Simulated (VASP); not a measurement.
# Mg2CdN2 (P-3m1) in VASP: settings compared, part 2 of 2

VASP 6.6.1.

**4. Single point, PBE**

This run uses another cell than the first one, of 13.08 Å³/atom.

The input, INCAR:

```
SYSTEM = Mg2CdN2
PREC = Accurate
ENCUT = 600
EDIFF = 1E-6
ISMEAR = -1
SIGMA = 0.0031
LREAL = .FALSE.
LASPH = .TRUE.
NELM = 120
ALGO = Normal
ISIF = 2
LWAVE = .FALSE.
LCHARG = .FALSE.
GGA = PE
NBANDS = 21
GGA_COMPAT = .FALSE.
```

The input, KPOINTS:

```
regular mesh
0
G
  6 6 4
  0 0 0
```

The input, POSCAR:

```
Mg2CdN2
1.0
    3.5528825911      0.0000000000      0.0000000000
   -1.7764412955      3.0768865806      0.0000000000
    0.0000000000      0.0000000000      5.9838310064
Mg Cd N
2 1 2
Direct
    0.6666666667      0.3333333333      0.1534420000
    0.3333333333      0.6666666667      0.8465580000
    0.0000000000      0.0000000000      0.5000000000
    0.6666666667      0.3333333333      0.7722310000
    0.3333333333      0.6666666667      0.2277690000
```

Potentials or basis: VASP PAW PBE potentials, release 64 (Mg, Cd, N).

Run with:

```sh
$ cat potpaw_PBE.64/Mg/POTCAR potpaw_PBE.64/Cd/POTCAR potpaw_PBE.64/N/POTCAR > POTCAR
$ mpirun -np 1 vasp_std > vasp.out
```

OUTCAR:

```text
SYSTEM = Mg2CdN2
   PREC = Accurate
   ENCUT = 600
   EDIFF = 1E-6
   ISMEAR = -1
   LREAL = .FALSE.
   LASPH = .TRUE.
   NELM = 120
   ISIF = 2
   GGA = PE

 ion  position               nearest neighbor table
   1  0.667  0.333  0.153-   5 2.10   5 2.10   5 2.10   4 2.28   2 2.75   2 2.75   2 2.75   3 2.92
                             3 2.92   3 2.92
   2  0.333  0.667  0.847-   4 2.10   4 2.10   4 2.10   5 2.28   1 2.75   1 2.75   1 2.75   3 2.92
                             3 2.92   3 2.92
   3  0.000  0.000  0.500-   4 2.62   5 2.62   4 2.62   5 2.62   4 2.62   5 2.62   1 2.92   2 2.92
                             2 2.92   1 2.92   1 2.92   2 2.92
   4  0.667  0.333  0.772-   2 2.10   2 2.10   2 2.10   1 2.28   3 2.62   3 2.62   3 2.62
   5  0.333  0.667  0.228-   1 2.10   1 2.10   1 2.10   2 2.28   3 2.62   3 2.62   3 2.62

  LATTYP: Found a hexagonal cell.
 ALAT       =     3.5528825911
 C/A-ratio  =     1.6842186177

  Lattice vectors:

 A1 = (   3.5528825911,   0.0000000000,   0.0000000000)
 A2 = (  -1.7764412955,   3.0768865806,   0.0000000000)
 A3 = (   0.0000000000,   0.0000000000,   5.9838310064)

Analysis of symmetry for initial positions (statically):
=====================================================================
 Subroutine PRICEL returns:
 Original cell was already a primitive cell.

 Routine SETGRP: Setting up the symmetry group for a
 hexagonal supercell.

 Subroutine GETGRP returns: Found 12 space group operations
 (whereof 12 operations were pure point group operations)
 out of a pool of 24 trial point group operations.

The static configuration has the point symmetry D_3d.

Analysis of symmetry for dynamics (positions and initial velocities):
=====================================================================
 Subroutine PRICEL returns:
 Original cell was already a primitive cell.

 Routine SETGRP: Setting up the symmetry group for a
 hexagonal supercell.

 Subroutine GETGRP returns: Found 12 space group operations
 (whereof 12 operations were pure point group operations)
 out of a pool of 24 trial point group operations.

The dynamic configuration has the point symmetry D_3d.

 Subroutine INISYM returns: Found 12 space group operations
 (whereof 12 operations are pure point group operations),
 and found     1 'primitive' translations

----------------------------------------------------------------------------------------

                                     Primitive cell

  volume of cell :      65.4141

  direct lattice vectors                    reciprocal lattice vectors
     3.552882591  0.000000000  0.000000000     0.281461595  0.162501927  0.000000000
    -1.776441295  3.076886581  0.000000000     0.000000000  0.325003855  0.000000000
     0.000000000  0.000000000  5.983831006     0.000000000  0.000000000  0.167117019

  length of vectors
     3.552882591  3.552882591  5.983831006     0.325003855  0.325003855  0.167117019

  position of ions in fractional coordinates (direct lattice)
     0.666666667  0.333333333  0.153442000
     0.333333333  0.666666667  0.846558000
     0.000000000  0.000000000  0.500000000
     0.666666667  0.333333333  0.772231000
[... 30 lines left out ...]

 Subroutine IBZKPT returns following result:
 ===========================================

 Found     24 irreducible k-points:

 Following reciprocal coordinates:
            Coordinates               Weight
  0.000000  0.000000  0.000000      1.000000
  0.166667  0.000000  0.000000      6.000000
  0.333333 -0.000000  0.000000      6.000000
  0.500000  0.000000  0.000000      3.000000
  0.166667  0.166667  0.000000      6.000000
  0.333333  0.166667  0.000000     12.000000
[... 16 lines left out ...]
  0.333333  0.166667  0.500000     12.000000
  0.333333  0.333333  0.500000      2.000000
   k-points           NKPTS =     24   k-points in BZ     NKDIM =     24   number of bands    NBANDS=     21
   number of dos      NEDOS =    301   number of ions     NIONS =      5
   total plane-waves  NPLWV =  37632
   dimension x,y,z NGX =    28 NGY =   28 NGZ =   48
   dimension x,y,z NGXF=    56 NGYF=   56 NGZF=   96
   ions per type =               2   1   2
   NGX,Y,Z   is equivalent  to a cutoff of  13.10, 13.10, 13.34 a.u.
   NGXF,Y,Z  is equivalent  to a cutoff of  26.20, 26.20, 26.67 a.u.
 SYSTEM =  Mg2CdN2
   PREC   = accura    normal or accurate (medium, high low for compatibility)
   ISTART =      0    job   : 0-new  1-cont  2-samecut
   ICHARG =      2    charge: 1-file 2-atom 10-const
   ISPIN  =      1    spin polarized calculation?
   LNONCOLLINEAR =      F non collinear calculations
   LSORBIT =      F    spin-orbit coupling
   LASPH  =      T    aspherical Exc in radial PAW
   ENCUT  =  600.0 eV  44.10 Ry    6.64 a.u.   7.10  7.10 11.95*2*pi/ulx,y,z
   NELM   =    120;   NELMIN=  2; NELMDL= -5     # of ELM steps
   EDIFF  = 0.1E-05   stopping-criterion for ELM
   LREAL  =      F    real-space projection
   EDIFFG = 0.1E-04   stopping-criterion for IOM
   NSW    =      0    number of steps for IOM
   IBRION =     -1    ionic relax: 0-MD 1-quasi-New 2-CG
   NFREE  =      0    steps in history (QN), initial steepest desc. (CG)
   ISIF   =      2    stress and relaxation
   ISYM   =      2    0-nonsym 1-usesym 2-fastsym
   POTIM  = 0.5000    time-step for ionic-motion
   TEBEG  =    0.0;   TEEND  =   0.0 temperature during run
   PSTRESS=    0.0 pullay stress
   NELECT =      26.0000    total number of electrons
   NUPDOWN=      -1.0000    fix difference up-down
   EMIN   =  10.00;   EMAX   =-10.00  energy-range for DOS
   EFERMI =   0.00;   METHOD = LEGACY
   ISMEAR =    -1;   SIGMA  =   0.00  broadening in eV -4-tet -1-fermi 0-gaus
   EFERMI_NEDOS =   21; number of points for ismear=-14 and -15
   IALGO  =     38    algorithm
   IMIX   =      4    mixing-type and parameters
     AMIX     =   0.40;   BMIX     =  1.00
     AMIX_MAG =   1.60;   BMIX_MAG =  1.00
  volume/ion in A,a.u.               =      13.08        88.29
  Fermi-wavevector in a.u.,A,eV,Ry     =   1.203674  2.274613 19.712530  1.448830
  Thomas-Fermi vector in A             =   2.339420
   LORBIT       =      0    0 simple, 1 ext, 2 COOP (PROOUT), +10 PAW based schemes
   GGA     = PE    functional components
   LHFCALC =     F    Hartree Fock is set to
   AEXX    =    0.0000 exact exchange contribution
   IVDW    =     0    specifies the selected vdW correction
   LEPSILON=     F    determine dielectric tensor
   LRPA    =     F    only Hartree local field effects (RPA)
 non-spin polarized calculation
  energy-cutoff  :      600.00
  volume of cell :       65.41
 maximum number of plane-waves:      2211
   NGX = 15   NGY = 15   NGZ = 23

 number of electron      26.0000004 magnetization

 Free energy of the ion-electron system (eV)
  ---------------------------------------------------
  ext. energy  EPLUGINS =         0.00000000
  ---------------------------------------------------
  free energy    TOTEN  =       -21.63131271 eV

  energy without entropy =      -21.63131271  energy(sigma->0) =      -21.63131271

 E-fermi :   2.8836     XC(G=0): -10.6288

 val. band max:        2.7689608079   @ k =   0.1667   0.0000   0.0000
 cond. band min:       3.1231768052   @ k =   0.0000   0.0000   0.0000
 fundamental gap:      0.3542159973
 Fermi energy:         2.8835636629

 k-point     1 :       0.0000    0.0000    0.0000
  band No.  band energies     occupation
      1     -10.4221      2.00000
      2      -9.3910      2.00000
      3      -4.9264      2.00000
      4      -4.7920      2.00000
      5      -4.7920      2.00000
      6      -4.6146      2.00000
[... 565 lines left out ...]
     20      11.9091      0.00000
     21      14.2849      0.00000

------------------------ aborting loop because EDIFF is reached ----------------------------------------

  FORCE on cell =-STRESS in cart. coord.  units (eV):
  Direction    XX          YY          ZZ          XY          YZ          ZX
  --------------------------------------------------------------------------------------
  -------------------------------------------------------------------------------------
  Total       -0.1892488     -0.1892488     -0.1737589     -0.0000000     -0.0000000      0.0000000
  in kB       -4.6352394     -4.6352394     -4.2558462     -0.0000000     -0.0000000      0.0000000
  external PRESSURE =      -4.5087750 kB  Pullay stress =       0.0000000 kB

 VOLUME and BASIS-vectors are now :
 -----------------------------------------------------------------------------
  energy-cutoff  :      600.00
  volume of cell :       65.41
      direct lattice vectors                 reciprocal lattice vectors
     3.552882591  0.000000000  0.000000000     0.281461595  0.162501927  0.000000000
    -1.776441295  3.076886581  0.000000000     0.000000000  0.325003855  0.000000000
     0.000000000  0.000000000  5.983831006     0.000000000  0.000000000  0.167117019

 POSITION                                       TOTAL-FORCE (eV/Angst)
 -----------------------------------------------------------------------------------
      1.77644      1.02563      0.91817         0.000000      0.000000      0.026878
     -0.00000      2.05126      5.06566        -0.000000     -0.000000     -0.026878
      0.00000      0.00000      2.99192         0.000000      0.000000      0.000000
      1.77644      1.02563      4.62090        -0.000000     -0.000000      0.008051
     -0.00000      2.05126      1.36293         0.000000      0.000000     -0.008051
 -----------------------------------------------------------------------------------
    total drift:                                0.000000     -0.000000      0.000000

  FREE ENERGIE OF THE ION-ELECTRON SYSTEM (eV)
  ---------------------------------------------------
  free  energy   TOTEN  =       -21.6313127144 eV

  energy  without entropy=      -21.6313127144  energy(sigma->0) =      -21.63131271
```

stdout:

```text
POSCAR found type information on POSCAR MgCdN
 POSCAR found :  3 types and       5 ions
 scaLAPACK will be used
 LDA part: xc-table for (Slater+PW92), standard interpolation
 POSCAR, INCAR and KPOINTS ok, starting setup
 FFT: planning ... GRIDC
 FFT: planning ... GRID_SOFT
 FFT: planning ... GRID
 WAVECAR not read
 entering main loop
```

Run time: 51 s. Hardware: 1 thread of Intel Xeon (Emerald Rapids), shared host; peak memory 0.21 GiB.

Results:

| Item | Value |
| --- | --- |
| Free energy | -21.6313 eV |
| Pressure | -0.5 GPa |
| Largest force | 0.027 eV/Å |
| Band gap on the k mesh | 0.35 eV (least direct gap 0.68 eV) |

Forces on the atoms (eV/Å):
```
Mg   0.000  0.000  0.027
Mg   0.000  0.000 -0.027
Cd   0.000  0.000  0.000
N    0.000  0.000  0.008
N    0.000  0.000 -0.008
```

Caveat: semilocal functionals underestimate gaps, and a narrow one can read as zero. A k mesh can miss the band edges.

**5. Single point, PBE**

This run uses another cell than the first one, of 13.08 Å³/atom.

The input, INCAR:

```
SYSTEM = Mg2CdN2
PREC = Accurate
ENCUT = 600
EDIFF = 1E-6
ISMEAR = 0
SIGMA = 0.01
LREAL = .False.
LASPH = .True.
NELM = 120
ALGO = Normal
ISIF = 2
LWAVE = .False.
LCHARG = .False.
GGA = PE
NBANDS = 21
GGA_COMPAT = .False.
```

The input, KPOINTS:

```
Automatic mesh
0
Gamma
  6 6 4
  0 0 0
```

POSCAR is that of step 4.

Potentials or basis: VASP PAW PBE potentials, release 64 (Mg, Cd, N).

Run with:

```sh
$ cat potpaw_PBE.64/Mg/POTCAR potpaw_PBE.64/Cd/POTCAR potpaw_PBE.64/N/POTCAR > POTCAR
$ mpirun -np 1 vasp_std > vasp.out
```

OUTCAR:

```text
SYSTEM = Mg2CdN2
   PREC = Accurate
   ENCUT = 600
   EDIFF = 1E-6
   ISMEAR = 0
   LREAL = .False.
   LASPH = .True.
   NELM = 120
   ISIF = 2
   GGA = PE

 ion  position               nearest neighbor table
   1  0.667  0.333  0.153-   5 2.10   5 2.10   5 2.10   4 2.28   2 2.75   2 2.75   2 2.75   3 2.92
                             3 2.92   3 2.92
   2  0.333  0.667  0.847-   4 2.10   4 2.10   4 2.10   5 2.28   1 2.75   1 2.75   1 2.75   3 2.92
                             3 2.92   3 2.92
   3  0.000  0.000  0.500-   4 2.62   5 2.62   4 2.62   5 2.62   4 2.62   5 2.62   1 2.92   2 2.92
                             2 2.92   1 2.92   1 2.92   2 2.92
   4  0.667  0.333  0.772-   2 2.10   2 2.10   2 2.10   1 2.28   3 2.62   3 2.62   3 2.62
   5  0.333  0.667  0.228-   1 2.10   1 2.10   1 2.10   2 2.28   3 2.62   3 2.62   3 2.62

  LATTYP: Found a hexagonal cell.
 ALAT       =     3.5528825911
 C/A-ratio  =     1.6842186177

  Lattice vectors:

 A1 = (   3.5528825911,   0.0000000000,   0.0000000000)
 A2 = (  -1.7764412955,   3.0768865806,   0.0000000000)
 A3 = (   0.0000000000,   0.0000000000,   5.9838310064)

Analysis of symmetry for initial positions (statically):
=====================================================================
 Subroutine PRICEL returns:
 Original cell was already a primitive cell.

 Routine SETGRP: Setting up the symmetry group for a
 hexagonal supercell.

 Subroutine GETGRP returns: Found 12 space group operations
 (whereof 12 operations were pure point group operations)
 out of a pool of 24 trial point group operations.

The static configuration has the point symmetry D_3d.

Analysis of symmetry for dynamics (positions and initial velocities):
=====================================================================
 Subroutine PRICEL returns:
 Original cell was already a primitive cell.

 Routine SETGRP: Setting up the symmetry group for a
[... 129 lines left out ...]
   IMIX   =      4    mixing-type and parameters
     AMIX     =   0.40;   BMIX     =  1.00
     AMIX_MAG =   1.60;   BMIX_MAG =  1.00
  volume/ion in A,a.u.               =      13.08        88.29
  Fermi-wavevector in a.u.,A,eV,Ry     =   1.203674  2.274613 19.712530  1.448830
  Thomas-Fermi vector in A             =   2.339420
   LORBIT       =      0    0 simple, 1 ext, 2 COOP (PROOUT), +10 PAW based schemes
   GGA     = PE    functional components
   LHFCALC =     F    Hartree Fock is set to
   AEXX    =    0.0000 exact exchange contribution
   IVDW    =     0    specifies the selected vdW correction
   LEPSILON=     F    determine dielectric tensor
   LRPA    =     F    only Hartree local field effects (RPA)
 non-spin polarized calculation
 Gauss-broadening in eV      SIGMA  =   0.01
  energy-cutoff  :      600.00
  volume of cell :       65.41
 maximum number of plane-waves:      2211
   NGX = 15   NGY = 15   NGZ = 23

 number of electron      26.0000004 magnetization

 Free energy of the ion-electron system (eV)
  ---------------------------------------------------
  ext. energy  EPLUGINS =         0.00000000
  ---------------------------------------------------
  free energy    TOTEN  =       -21.63131271 eV

  energy without entropy =      -21.63131271  energy(sigma->0) =      -21.63131271

 E-fermi :   2.8836     XC(G=0): -10.6288

 val. band max:        2.7689608079   @ k =   0.1667   0.0000   0.0000
 cond. band min:       3.1231768052   @ k =   0.0000   0.0000   0.0000
 fundamental gap:      0.3542159973
 Fermi energy:         2.8835636629

 k-point     1 :       0.0000    0.0000    0.0000
  band No.  band energies     occupation
      1     -10.4221      2.00000
      2      -9.3910      2.00000
      3      -4.9264      2.00000
      4      -4.7920      2.00000
      5      -4.7920      2.00000
      6      -4.6146      2.00000
[... 565 lines left out ...]
     20      11.9091      0.00000
     21      14.2849      0.00000

------------------------ aborting loop because EDIFF is reached ----------------------------------------

  FORCE on cell =-STRESS in cart. coord.  units (eV):
  Direction    XX          YY          ZZ          XY          YZ          ZX
  --------------------------------------------------------------------------------------
  -------------------------------------------------------------------------------------
  Total       -0.1892489     -0.1892489     -0.1737589     -0.0000000     -0.0000000      0.0000000
  in kB       -4.6352395     -4.6352395     -4.2558463     -0.0000000     -0.0000000      0.0000000
  external PRESSURE =      -4.5087751 kB  Pullay stress =       0.0000000 kB

 VOLUME and BASIS-vectors are now :
 -----------------------------------------------------------------------------
  energy-cutoff  :      600.00
  volume of cell :       65.41
      direct lattice vectors                 reciprocal lattice vectors
     3.552882591  0.000000000  0.000000000     0.281461595  0.162501927  0.000000000
    -1.776441295  3.076886581  0.000000000     0.000000000  0.325003855  0.000000000
     0.000000000  0.000000000  5.983831006     0.000000000  0.000000000  0.167117019

 POSITION                                       TOTAL-FORCE (eV/Angst)
 -----------------------------------------------------------------------------------
      1.77644      1.02563      0.91817        -0.000000      0.000000      0.026878
     -0.00000      2.05126      5.06566        -0.000000      0.000000     -0.026878
      0.00000      0.00000      2.99192         0.000000      0.000000      0.000000
      1.77644      1.02563      4.62090         0.000000      0.000000      0.008051
     -0.00000      2.05126      1.36293        -0.000000      0.000000     -0.008051
 -----------------------------------------------------------------------------------
    total drift:                                0.000000     -0.000000      0.000000

  FREE ENERGIE OF THE ION-ELECTRON SYSTEM (eV)
  ---------------------------------------------------
  free  energy   TOTEN  =       -21.6313127143 eV

  energy  without entropy=      -21.6313127143  energy(sigma->0) =      -21.63131271
```

stdout:

```text
POSCAR found type information on POSCAR MgCdN
 POSCAR found :  3 types and       5 ions
 scaLAPACK will be used
 LDA part: xc-table for (Slater+PW92), standard interpolation
 POSCAR, INCAR and KPOINTS ok, starting setup
 FFT: planning ... GRIDC
 FFT: planning ... GRID_SOFT
 FFT: planning ... GRID
 WAVECAR not read
 entering main loop
```

Run time: 42 s. Hardware: 1 thread of Intel Xeon 8481C, shared host; peak memory 0.21 GiB.

Results:

| Property | Result |
| --- | --- |
| Free energy | -21.6313 eV |
| Pressure | -0.5 GPa |
| Largest force | 0.027 eV/Å |
| Band gap on the k mesh | 0.35 eV (least direct gap 0.68 eV) |

Forces in eV/Å, atoms in the order of the input:
```
Mg   0.000  0.000  0.027
Mg   0.000  0.000 -0.027
Cd   0.000  0.000  0.000
N    0.000  0.000  0.008
N    0.000  0.000 -0.008
```

Caveat: semilocal functionals underestimate gaps, and a narrow one can read as zero.

**6. Summary**

| level | potentials or basis | spin | cell | k mesh | cutoff (eV) | smearing | gap on the mesh (eV) | pressure (GPa) | moment (μB) | largest force (eV/Å) |
| --- | --- | --- | --- | --- | --- | --- | --- | --- | --- | --- |
| PBEsol+D4 | VASP PAW PBE potentials, release 64 (Mg_sv, Cd_sv_GW, N) | collinear | a = 3.443, b = 3.443, c = 5.799 Å, angles 90.0, 90.0, 120.0°, 5 atoms | 3 × 1 × 2 | 840 | gaussian 0.1 eV | 0.50 | 4.9 | 0.00 | 1.35 |
| PBE | VASP PAW PBE potentials, release 64 (Mg, Cd, N) | collinear | a = 3.553, b = 3.553, c = 5.984 Å, angles 90.0, 90.0, 120.0°, 5 atoms | 6 × 6 × 4 | 600 | gaussian 0.1 eV | 0.35 | -0.4 | 0.00 | 0.03 |
| PBE | VASP PAW PBE potentials, release 64 (Mg, Cd, N) | off | a = 3.553, b = 3.553, c = 5.984 Å, angles 90.0, 90.0, 120.0°, 5 atoms | 6 × 6 × 4 | 600 | fermi-dirac 0.0031 eV | 0.35 | -0.5 | - | 0.03 |
| PBE | VASP PAW PBE potentials, release 64 (Mg, Cd, N) | off | a = 3.553, b = 3.553, c = 5.984 Å, angles 90.0, 90.0, 120.0°, 5 atoms | 6 × 6 × 4 | 600 | gaussian 0.01 eV | 0.35 | -0.5 | - | 0.03 |

Alike in all rows: task single point.

Caveats: some runs use coarse meshes; semilocal functionals underestimate gaps, and a narrow one can read as zero; the PAW data sets were made with another functional, which shifts forces and pressure a little (at least some runs).

Absolute energies hang on the potentials; compare differences alone.
